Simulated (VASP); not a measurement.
A run of VASP 6.6.1 is set up as follows.

INCAR

```
SYSTEM = CaO
  ALGO = Normal
  EDIFF = 1E-6
  ENCUT = 600
  GGA = PE
  GGA_COMPAT = .FALSE.
  ISIF = 2
  ISMEAR = 0
  IVDW = 12
  LASPH = .TRUE.
  LCHARG = .FALSE.
  LREAL = .FALSE.
  LWAVE = .FALSE.
  NBANDS = 15
  NELM = 120
  PREC = Accurate
  SIGMA = 0.02
```

KPOINTS

```
k-points
0
G
  8 8 8
  0 0 0
```

File POSCAR:

```
CaO
1.0
    0.0000000000      2.2368531225      2.2368531225
    2.2368531225      0.0000000000      2.2368531225
    2.2368531225      2.2368531225      0.0000000000
Ca O
1 1
Direct
    0.0000000000      0.0000000000      0.0000000000
    0.5000000000      0.5000000000      0.5000000000
```

Potentials or basis: VASP PAW PBE potentials, release 64 (Ca_sv, O).

The run is started by

```console
$ cat potpaw_PBE.64/Ca_sv/POTCAR potpaw_PBE.64/O/POTCAR > POTCAR
$ mpirun -np 1 vasp_std > vasp.out
```

Question: What does it give for the dispersion energy per atom?

Answer: -0.340 eV.

Question: What does it give for the band gap on the k mesh?

Answer: 3.44 eV (least direct gap 3.72 eV).

Question: Predict the pressure.

Answer: 36.4 GPa.

Caveat: the cell stands under pressure. A k mesh can miss the band edges.

Cost: the PBE+D3(BJ) single point behind this (2 atoms in its input) needed 17 s of wall time on one MPI rank of Intel Xeon 8259CL. The host was shared, so the time is rough.
